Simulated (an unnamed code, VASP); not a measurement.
# One calculation of Bi2Se3, two programs

```
Bi Se
1.0
     2.07229    1.19644    9.47881
    -2.07229    1.19644    9.47881
     0.00000   -2.39287    9.47881
Bi Se
2 3
Direct
  0.40090 0.40090 0.40090
  0.59910 0.59910 0.59910
  0.00000 0.00000 0.00000
  0.21047 0.21047 0.21047
  0.78953 0.78953 0.78953
```

Alike in both runs: functional PBE; dispersion D3(BJ); k mesh 8 × 8 × 8; no spin polarisation.

The unnamed code relaxed the structure, and its values are those at the end. VASP's run is a single point on that final structure, the one shown.

```csv
,VASP,unnamed code
version,VASP 6.6.1,unnamed code
potentials or method,"VASP PAW PBE potentials, release 64 (Bi_d, Se)","scalar-relativistic, plane waves, PAW"
plane-wave cutoff (eV),520,420
occupations,"gaussian, width 0.01 eV",fixed
valence electrons in the cell,48,78
```

```csv
,VASP,unnamed code,unnamed code less VASP
gap on the k mesh at the Fermi level (eV),0.16,0.16,+0.002
least direct gap on the mesh (eV),0.16,0.16,+0.002
pressure (GPa),0.0,0.0,-0.02
rms of the force components (eV/Å),0.005,0.000,-0.0054
```

VASP's potentials hold 48 valence electrons a cell and the unnamed code's 78, so a difference there can come from the potentials and not from the codes.

Neither program's run includes spin-orbit coupling.

How long it took:

- unnamed code: 34 s of wall time on 8 threads of an Arm Neoverse V1, started by `dft run input.yaml --threads 8 --pin off --max-ram 20480MiB --backend cpu --events-out ev --progress --plain --runs-dir out`.

Each run was timed once on a shared host, so it is rough. The unnamed code's time covers its whole relaxation, of 7 steps. The unnamed code was a development build. These times show the scale of the cost.
